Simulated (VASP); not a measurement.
# AlCo (Pm-3m) in VASP: further runs

The runs below take AlCo through single point, relaxation of cell and atoms, with PBE.

Program: VASP 6.6.1. These are calculated values, not measurements. Logs are shortened: lines on timing, memory, paths and dates and some standing lists are left out, and cuts for length are marked.

## Step 1: The cell of the first run

The structure is cubic, space group Pm-3m (No. 221). The conventional cell has a = 2.852 Å, b = 2.852 Å, c = 2.852 Å, α = 90.00°, β = 90.00°, γ = 90.00°. Within 3.3 Å of Al (site symmetry m-3m) lie 8 Co at 2.47 Å and 6 Al at 2.85 Å. Within 3.3 Å of Co (site symmetry m-3m) lie 8 Al at 2.47 Å and 6 Co at 2.85 Å.

## Step 2: Single point, PBE

The input, INCAR:

```
SYSTEM = AlCo
ALGO = Normal
EDIFF = 1E-6
ENCUT = 600
GGA = PE
GGA_COMPAT = .FALSE.
ISIF = 2
ISMEAR = 0
LASPH = .TRUE.
LCHARG = .FALSE.
LREAL = .FALSE.
LWAVE = .FALSE.
NBANDS = 13
NELM = 120
PREC = Accurate
SIGMA = 0.1
```

The input, KPOINTS:

```
k-points
0
G
  20 20 20
  0 0 0
```

The input, POSCAR:

```
AlCo
1.0
    2.8520730057      0.0000000000      0.0000000000
    0.0000000000      2.8520730057      0.0000000000
    0.0000000000      0.0000000000      2.8520730057
Al Co
1 1
Direct
    0.0000000000      0.0000000000      0.0000000000
    0.5000000000      0.5000000000      0.5000000000
```

Potentials or basis: VASP PAW PBE potentials, release 64 (Al, Co).

On the command line:

```console
$ cat potpaw_PBE.64/Al/POTCAR potpaw_PBE.64/Co/POTCAR > POTCAR
$ mpirun -np 1 vasp_std > vasp.out
```

OUTCAR:

```text
SYSTEM = AlCo
   EDIFF = 1E-6
   ENCUT = 600
   GGA = PE
   ISIF = 2
   ISMEAR = 0
   LASPH = .TRUE.
   LREAL = .FALSE.
   NELM = 120
   PREC = Accurate

 ion  position               nearest neighbor table
   1  0.000  0.000  0.000-   2 2.47   2 2.47   2 2.47   2 2.47   2 2.47   2 2.47   2 2.47   2 2.47

   2  0.500  0.500  0.500-   1 2.47   1 2.47   1 2.47   1 2.47   1 2.47   1 2.47   1 2.47   1 2.47

  LATTYP: Found a simple cubic cell.
 ALAT       =     2.8520730057

  Lattice vectors:

 A1 = (   2.8520730057,   0.0000000000,   0.0000000000)
 A2 = (   0.0000000000,   2.8520730057,   0.0000000000)
 A3 = (   0.0000000000,   0.0000000000,   2.8520730057)

Analysis of symmetry for initial positions (statically):
=====================================================================
 Subroutine PRICEL returns:
 Original cell was already a primitive cell.

 Routine SETGRP: Setting up the symmetry group for a
 simple cubic supercell.

 Subroutine GETGRP returns: Found 48 space group operations
 (whereof 48 operations were pure point group operations)
 out of a pool of 48 trial point group operations.

The static configuration has the point symmetry O_h .

Analysis of symmetry for dynamics (positions and initial velocities):
=====================================================================
 Subroutine PRICEL returns:
 Original cell was already a primitive cell.

 Routine SETGRP: Setting up the symmetry group for a
 simple cubic supercell.

 Subroutine GETGRP returns: Found 48 space group operations
 (whereof 48 operations were pure point group operations)
 out of a pool of 48 trial point group operations.

The dynamic configuration has the point symmetry O_h .

 Subroutine INISYM returns: Found 48 space group operations
 (whereof 48 operations are pure point group operations),
 and found     1 'primitive' translations

----------------------------------------------------------------------------------------

                                     Primitive cell

  volume of cell :      23.1997

  direct lattice vectors                    reciprocal lattice vectors
     2.852073006  0.000000000  0.000000000     0.350622161  0.000000000  0.000000000
     0.000000000  2.852073006  0.000000000     0.000000000  0.350622161  0.000000000
     0.000000000  0.000000000  2.852073006     0.000000000  0.000000000  0.350622161

  length of vectors
     2.852073006  2.852073006  2.852073006     0.350622161  0.350622161  0.350622161

  position of ions in fractional coordinates (direct lattice)
     0.000000000  0.000000000  0.000000000
     0.500000000  0.500000000  0.500000000

  ion indices of the primitive-cell ions
   primitive index   ion index
                 1           1
                 2           2

----------------------------------------------------------------------------------------

 KPOINTS: k-points

Automatic generation of k-mesh.
 Grid dimensions read from file:
 generate k-points for:   20   20   20

 Generating k-lattice:

  Cartesian coordinates                     Fractional coordinates (reciprocal lattice)
     0.017531108  0.000000000  0.000000000     0.050000000  0.000000000  0.000000000
     0.000000000  0.017531108  0.000000000     0.000000000  0.050000000  0.000000000
     0.000000000  0.000000000  0.017531108     0.000000000  0.000000000  0.050000000

  Length of vectors
     0.017531108  0.017531108  0.017531108

  Shift w.r.t. Gamma in fractional coordinates (k-lattice)
     0.000000000  0.000000000  0.000000000

 Subroutine IBZKPT returns following result:
 ===========================================

 Found    286 irreducible k-points:

 Following reciprocal coordinates:
            Coordinates               Weight
  0.000000  0.000000  0.000000      1.000000
  0.050000  0.000000  0.000000      6.000000
  0.100000  0.000000  0.000000      6.000000
  0.150000  0.000000  0.000000      6.000000
  0.200000  0.000000  0.000000      6.000000
  0.250000  0.000000  0.000000      6.000000
[... 16 lines left out ...]
  0.150000  0.100000  0.000000     24.000000
  0.200000  0.100000  0.000000     24.000000
 [... further k-points ...]
   k-points           NKPTS =    286   k-points in BZ     NKDIM =    286   number of bands    NBANDS=     13
   number of dos      NEDOS =    301   number of ions     NIONS =      2
   total plane-waves  NPLWV =  13824
   dimension x,y,z NGX =    24 NGY =   24 NGZ =   24
   dimension x,y,z NGXF=    48 NGYF=   48 NGZF=   48
   ions per type =               1   1
   NGX,Y,Z   is equivalent  to a cutoff of  13.99, 13.99, 13.99 a.u.
   NGXF,Y,Z  is equivalent  to a cutoff of  27.98, 27.98, 27.98 a.u.
 SYSTEM =  AlCo
   PREC   = accura    normal or accurate (medium, high low for compatibility)
   ISTART =      0    job   : 0-new  1-cont  2-samecut
   ICHARG =      2    charge: 1-file 2-atom 10-const
   ISPIN  =      1    spin polarized calculation?
   LNONCOLLINEAR =      F non collinear calculations
   LSORBIT =      F    spin-orbit coupling
   LASPH  =      T    aspherical Exc in radial PAW
   ENCUT  =  600.0 eV  44.10 Ry    6.64 a.u.   5.70  5.70  5.70*2*pi/ulx,y,z
   NELM   =    120;   NELMIN=  2; NELMDL= -5     # of ELM steps
   EDIFF  = 0.1E-05   stopping-criterion for ELM
   LREAL  =      F    real-space projection
   EDIFFG = 0.1E-04   stopping-criterion for IOM
   NSW    =      0    number of steps for IOM
   IBRION =     -1    ionic relax: 0-MD 1-quasi-New 2-CG
   NFREE  =      0    steps in history (QN), initial steepest desc. (CG)
   ISIF   =      2    stress and relaxation
   ISYM   =      2    0-nonsym 1-usesym 2-fastsym
   POTIM  = 0.5000    time-step for ionic-motion
   TEBEG  =    0.0;   TEEND  =   0.0 temperature during run
   PSTRESS=    0.0 pullay stress
   NELECT =      12.0000    total number of electrons
   NUPDOWN=      -1.0000    fix difference up-down
   EMIN   =  10.00;   EMAX   =-10.00  energy-range for DOS
   EFERMI =   0.00;   METHOD = LEGACY
   ISMEAR =     0;   SIGMA  =   0.10  broadening in eV -4-tet -1-fermi 0-gaus
   EFERMI_NEDOS =   21; number of points for ismear=-14 and -15
   IALGO  =     38    algorithm
   IMIX   =      4    mixing-type and parameters
     AMIX     =   0.40;   BMIX     =  1.00
     AMIX_MAG =   1.60;   BMIX_MAG =  1.00
  volume/ion in A,a.u.               =      11.60        78.28
  Fermi-wavevector in a.u.,A,eV,Ry     =   1.314139  2.483362 23.496732  1.726961
  Thomas-Fermi vector in A             =   2.444413
   LORBIT       =      0    0 simple, 1 ext, 2 COOP (PROOUT), +10 PAW based schemes
   GGA     = PE    functional components
   LHFCALC =     F    Hartree Fock is set to
   AEXX    =    0.0000 exact exchange contribution
   IVDW    =     0    specifies the selected vdW correction
   LEPSILON=     F    determine dielectric tensor
   LRPA    =     F    only Hartree local field effects (RPA)
 non-spin polarized calculation
 Gauss-broadening in eV      SIGMA  =   0.10
  energy-cutoff  :      600.00
  volume of cell :       23.20
 maximum number of plane-waves:       804
 NGX is ok and might be reduce to    24

 number of electron      11.9999996 magnetization

 Free energy of the ion-electron system (eV)
  ---------------------------------------------------
  ext. energy  EPLUGINS =         0.00000000
  ---------------------------------------------------
  free energy    TOTEN  =       -11.99050601 eV

  energy without entropy =      -11.98685564  energy(sigma->0) =      -11.98868083

 E-fermi :  10.5510     XC(G=0): -12.2545

 val. band max:       10.5484754330   @ k =   0.5000   0.3500   0.0500
 cond. band min:      10.5630338212   @ k =   0.5000   0.4000   0.1500
 fundamental gap:      0.0145583881
 Fermi energy:        10.5510330879

 k-point     1 :       0.0000    0.0000    0.0000
  band No.  band energies     occupation
      1      -0.5144      2.00000
      2       7.5952      2.00000
      3       7.5952      2.00000
      4       9.7038      2.00000
      5       9.7038      2.00000
      6       9.7038      2.00000
      7      16.4994      0.00000
      8      16.4994      0.00000
      9      16.4994      0.00000
     10      19.2700      0.00000
     11      19.2700      0.00000
     12      25.6556      0.00000
     13      32.1368      0.00000

 k-point     2 :       0.0500    0.0000    0.0000
  band No.  band energies     occupation
      1      -0.4671      2.00000
      2       7.5911      2.00000
      3       7.6084      2.00000
      4       9.6779      2.00000
      5       9.6779      2.00000
      6       9.7064      2.00000
      7      15.9874      0.00000
      8      16.5659      0.00000
      9      16.5659      0.00000
     10      19.2640      0.00000
     11      19.7480      0.00000
     12      25.8081      0.00000
     13      31.5150      0.00000

 k-point     3 :       0.1000    0.0000    0.0000
  band No.  band energies     occupation
      1      -0.3253      2.00000
      2       7.5721      2.00000
      3       7.6471      2.00000
      4       9.6046      2.00000
      5       9.6046      2.00000
      6       9.7142      2.00000
      7      14.9735      0.00000
      8      16.7615      0.00000
      9      16.7615      0.00000
     10      19.2461      0.00000
     11      20.6489      0.00000
     12      26.2808      0.00000
     13      30.3700      0.00000
[... 305 lines left out ...]
 k-point    23 :       0.1500    0.1000    0.0000
  band No.  band energies     occupation
      1       0.0957      2.00000
      2       7.5709      2.00000
      3       7.7045      2.00000
      4       9.3727      2.00000
      5       9.5011      2.00000
      6       9.6389      2.00000
      7      14.0302      0.00000
      8      15.5585      0.00000
      9      17.3289      0.00000
     10      20.0666      0.00000
     11      22.3219      0.00000
     12      27.3294      0.00000
     13      27.5558      0.00000

 k-point    24 :       0.2000    0.1000    0.0000
  band No.  band energies     occupation
      1       0.4193      2.00000
      2       7.4581      2.00000
      3       7.7827      2.00000
      4       9.2354      2.00000
      5       9.3754      2.00000
      6       9.6536      2.00000
      7      13.0434      0.00000
      8      15.8737      0.00000
      9      17.7417      0.00000
     10      20.1123      0.00000
     11      23.1474      0.00000
     12      26.2204      0.00000
     13      28.0449      0.00000

 [... further k-points ...]

------------------------ aborting loop because EDIFF is reached ----------------------------------------

  FORCE on cell =-STRESS in cart. coord.  units (eV):
  Direction    XX          YY          ZZ          XY          YZ          ZX
  --------------------------------------------------------------------------------------
  -------------------------------------------------------------------------------------
  Total       -0.0127662     -0.0127662     -0.0127662     -0.0000000     -0.0000000      0.0000000
  in kB       -0.8816369     -0.8816369     -0.8816369     -0.0000000     -0.0000000      0.0000000
  external PRESSURE =      -0.8816369 kB  Pullay stress =       0.0000000 kB

 VOLUME and BASIS-vectors are now :
 -----------------------------------------------------------------------------
  energy-cutoff  :      600.00
  volume of cell :       23.20
      direct lattice vectors                 reciprocal lattice vectors
     2.852073006  0.000000000  0.000000000     0.350622161  0.000000000  0.000000000
     0.000000000  2.852073006  0.000000000     0.000000000  0.350622161  0.000000000
     0.000000000  0.000000000  2.852073006     0.000000000  0.000000000  0.350622161

 POSITION                                       TOTAL-FORCE (eV/Angst)
 -----------------------------------------------------------------------------------
      0.00000      0.00000      0.00000         0.000000      0.000000      0.000000
      1.42604      1.42604      1.42604         0.000000      0.000000      0.000000
 -----------------------------------------------------------------------------------
    total drift:                                0.000000      0.000000     -0.000000

  FREE ENERGIE OF THE ION-ELECTRON SYSTEM (eV)
  ---------------------------------------------------
  free  energy   TOTEN  =       -11.9905060125 eV

  energy  without entropy=      -11.9868556418  energy(sigma->0) =      -11.98868083
```

Run time: 49 s. Hardware: 1 thread of Intel Xeon 8481C, shared host; peak memory 0.23 GiB.

Results:

| Item | Value |
| --- | --- |
| Free energy | -11.9905 eV |
| Pressure | -0.1 GPa |
| Band gap on the k mesh | zero (bands 6 and 7 overlap by 2.63 eV) |

Levels at points of the mesh, in eV from the Fermi level:
```tsv
k point	band 2	band 3	band 4	band 5	band 6	band 7	band 8	band 9	band 10	band 11
(0.00, 0.00, 0.00)	-2.96	-2.96	-0.85	-0.85	-0.85	5.95	5.95	5.95	8.72	8.72
(0.50, 0.00, 0.00)	-6.62	-2.37	-1.72	-1.72	-0.74	0.17	8.39	10.59	10.59	11.61
(0.50, 0.50, 0.00)	-3.05	-2.68	-2.68	-1.51	-1.51	-0.25	2.41	3.43	12.72	15.81
(0.50, 0.50, 0.50)	-3.93	-3.93	-0.21	-0.21	2.38	2.38	2.38	4.08	5.30	5.30
```

Caveat: the run has no spin polarisation. Spin polarisation is off, so any magnetic state and its effect on volume and gap are missing.

## Step 3: Relaxation of cell and atoms, PBE

This run uses another cell than the first one, of 11.21 Å³/atom.

The input, INCAR:

```
SYSTEM = AlCo
ALGO     = Normal         ! electronic algorithm
EDIFF    = 1E-7           ! SCF threshold, eV
EDIFFG   = -0.04          ! ionic threshold
ENCUT    = 600            ! plane-wave cutoff, eV
GGA      = PE             ! functional
GGA_COMPAT= .FALSE.      
IBRION   = 2              ! ionic algorithm
ISIF     = 3              ! what is computed and relaxed
ISMEAR   = 0              ! smearing method
LASPH    = .TRUE.         ! aspherical terms in the spheres
LCHARG   = .FALSE.        ! write CHGCAR
LREAL    = .FALSE.        ! projectors in reciprocal space
LWAVE    = .FALSE.        ! write WAVECAR
NELM     = 120            ! most SCF steps
NELMIN   = 4            
NSW      = 90             ! ionic steps
PREC     = Accurate       ! precision mode
SIGMA    = 0.1            ! smearing width, eV
```

The input, KPOINTS:

```
k-points
0
G
  6 6 6
  0 0 0
```

The input, POSCAR:

```
AlCo
1.0
    2.8194031700      0.0000000000      0.0000000000
    0.0000000000      2.8194031700      0.0000000000
    0.0000000000      0.0000000000      2.8194031700
Al Co
1 1
Direct
    0.0000000000      0.0000000000      0.0000000000
    0.5000000000      0.5000000000      0.5000000000
```

Potentials or basis: VASP PAW PBE potentials, release 64 (Al, Co).

On the command line:

```console
$ cat potpaw_PBE.64/Al/POTCAR potpaw_PBE.64/Co/POTCAR > POTCAR
$ mpirun -np 1 vasp_std > vasp.out
```

Wall time 16 s (1 thread of Intel Xeon 8481C, shared host); peak memory 0.14 GiB.

Results (log left out):

```
Free energy                           : -11.9867 eV
Relaxed volume                        : 11.61 Å³/atom
Relaxed cell                          : a = 2.853 Å, b = 2.853 Å, c = 2.853 Å, α = 90.00°, β = 90.00°, γ = 90.00°
Space group after relaxing (to 0.1 Å) : Pm-3m (No. 221)
Energy gained by relaxing             : 8.3 meV/atom
Ionic steps                           : 3
Pressure after relaxing               : 0.0 GPa
Band gap on the k mesh                : zero (bands 6 and 7 overlap by 2.60 eV)
```

The path:
```
step  energy change (eV)  largest force (eV/Å)  pressure (GPa)  volume (Å³)
   1              0.0000                0.0000            6.82        22.41
   2             -0.0028                0.0000           -5.48        23.99
   3             -0.0165                0.0000           -0.01        23.22
```

Final structure:
```cif
data_structure
_symmetry_space_group_name_H-M 'P 1'
_symmetry_Int_Tables_number 1
_cell_length_a 2.8529
_cell_length_b 2.8529
_cell_length_c 2.8529
_cell_angle_alpha 90.000
_cell_angle_beta 90.000
_cell_angle_gamma 90.000
_cell_volume 23.22
loop_
_atom_site_label
_atom_site_type_symbol
_atom_site_fract_x
_atom_site_fract_y
_atom_site_fract_z
_atom_site_occupancy
Al1 Al 0.00000 0.00000 0.00000 1
Co1 Co 0.50000 0.50000 0.50000 1
```

Levels at points of the mesh, in eV from the Fermi level:
```
           k point  band 3  band 4  band 5  band 6  band 7  band 8  band 9  band 10
(0.00, 0.00, 0.00)   -2.99   -0.88   -0.88   -0.88    5.89    5.89    5.89     8.66
(0.50, 0.00, 0.00)   -2.40   -1.75   -1.75   -0.77    0.13    8.33   10.53    10.53
(0.50, 0.50, 0.00)   -2.74   -2.74   -1.54   -1.54   -0.28    2.36    3.38    12.65
(0.50, 0.50, 0.50)   -3.98   -0.24   -0.24    2.32    2.32    2.32    4.02     5.25
```

Caveat: the k points lie up to 0.37 Å⁻¹ apart in the final cell, too coarse for converged energies and pressures of a metal; the run has no spin polarisation. Spin polarisation is off, so any magnetic state and its effect on volume and gap are missing.

The gap in the log of VASP goes by the Fermi energy; the results here count the filled bands.